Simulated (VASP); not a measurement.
ZrS2, 3 atoms in the cell. The cell holds a slab with vacuum, 3 atoms: a = 3.503 Å, b = 3.503 Å, c = 31.842 Å, α = 90.00°, β = 90.00°, γ = 120.00°. 

| Property | Result |
| --- | --- |
| Program | VASP 6.6.1 |
| Task | single point |
| Functional | PBE |
| Dispersion | D3(BJ) |
| Potentials or basis | VASP PAW PBE potentials, release 64 (S, Zr_sv) |
| Cutoff | 400 eV |
| k mesh | 9 × 9 × 1 |
| Occupations | gaussian, width 0.02 eV |
| Spin | no spin polarisation |
| Dipole correction | yes |
| Further INCAR settings | ALGO = Normal; EDIFF = 1e-06; NBANDS = 19; NELMDL = -8 |

Potentials or basis: VASP PAW PBE potentials, release 64 (S, Zr_sv).

Launch:

```bash
$ cat potpaw_PBE.64/S/POTCAR potpaw_PBE.64/Zr_sv/POTCAR > POTCAR
$ mpirun -np 1 vasp_std > vasp.out
```

Hardware: 1 thread of Intel Xeon 8481C (shared host).

Task: Estimate the wall time of this run.

Result: Run time: 100 s on 1 thread of Intel Xeon 8481C (shared host), peak memory 0.35 GiB. Counts: scf iterations 25, k points 12.
